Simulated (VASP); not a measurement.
Wanted: the native input for a VASP 6.6.1 run.

- Task: single point
- Functional: PBE
- Dispersion: D3(BJ)
- Potentials or basis: VASP PAW PBE potentials, release 64 (C_h, O_h)
- Cutoff: 1000 eV
- k mesh: 1 × 1 × 1
- Occupations: fermi-dirac, width 0.05 eV
- Spin: no spin polarisation
- Dipole correction: no
- Further INCAR settings: LREAL = Auto; ALGO = Normal; EDIFF = 1e-06; NBANDS = 82

The structure of CO2 lies in POSCAR:

```
CO2
1.0
    8.0824800000      0.0000000000      0.0000000000
    0.0000000000      8.0824800000      0.0000000000
    0.0000000000      0.0000000000      8.0824800000
C O
8 16
Direct
    0.6127327256      0.8254149716      0.9265720422
    1.0524245034      0.4388257070      0.6329740377
   -0.0654749532      0.2171363245      0.1744390336
    0.7631568528      0.0642624541      0.6237565698
    0.5528996051      0.5608427116      0.5032118855
    0.1982312360      0.7567355564      0.4768585880
    0.4257356653      0.4019805802      0.1137645871
    0.0409280320      0.7239733349      0.9553750829
    0.6486128020      0.9619943384      0.8969276757
    0.5764938484      0.6868807594      0.9429778979
    0.9396002217      0.4930912294      0.6984737358
    1.1584934327      0.3592461720      0.5781393830
    0.0311043145      0.3143589591      0.2257104255
   -0.1442502796      0.1066751789      0.1200002969
    0.6371559224      0.0882402431      0.5571186072
    0.8936613515      0.0593258505      0.6846908375
    0.6735556413      0.5711984440      0.4146870762
    0.4739139472      0.5477279251      0.6165063198
    0.2711915155      0.8245241560      0.5885074878
    0.1445472182      0.6841835674      0.3626362206
    0.3128371490      0.4944521978      0.1569196583
    0.5396487217      0.3276469598      0.0640644951
   -0.0234334016      0.8499124031      0.9191485782
    0.1232047589      0.6018944680      0.9700364245
```

One way to write it, as run:

INCAR

```
SYSTEM = CO2
PREC     = Accurate       ! precision mode
ENCUT    = 1000           ! plane-wave cutoff, eV
EDIFF    = 1E-6           ! SCF threshold, eV
ISMEAR   = -1             ! smearing method
SIGMA    = 0.05           ! smearing width, eV
LREAL    = Auto         
LASPH    = .True.         ! aspherical terms in the spheres
NELM     = 120            ! most SCF steps
ALGO     = Normal         ! electronic algorithm
ISIF     = 2              ! what is computed and relaxed
LWAVE    = .False.        ! write WAVECAR
LCHARG   = .False.        ! write CHGCAR
GGA      = PE             ! functional
IVDW     = 12             ! dispersion correction
NBANDS   = 82             ! bands
GGA_COMPAT= .False.
```

KPOINTS

```
Automatic mesh
0
Gamma
  1 1 1
  0 0 0
```

Potentials or basis: VASP PAW PBE potentials, release 64 (C_h, O_h).

The run is started by

```sh
$ cat potpaw_PBE.64/C_h/POTCAR potpaw_PBE.64/O_h/POTCAR > POTCAR
$ mpirun -np 1 vasp_gam > vasp.out
```

It gave:

```json
{
 "Pressure": "0.1 GPa",
 "Largest force": "8.265 eV/Å",
 "Dispersion energy per atom": "-0.045 eV"
}
```

Caveat: the k points lie up to 0.78 Å⁻¹ apart.

Run time: 110 s on 1 thread of Intel(R) Xeon(R) 6975P-C (Granite Rapids) (shared host), peak memory 0.99 GiB.
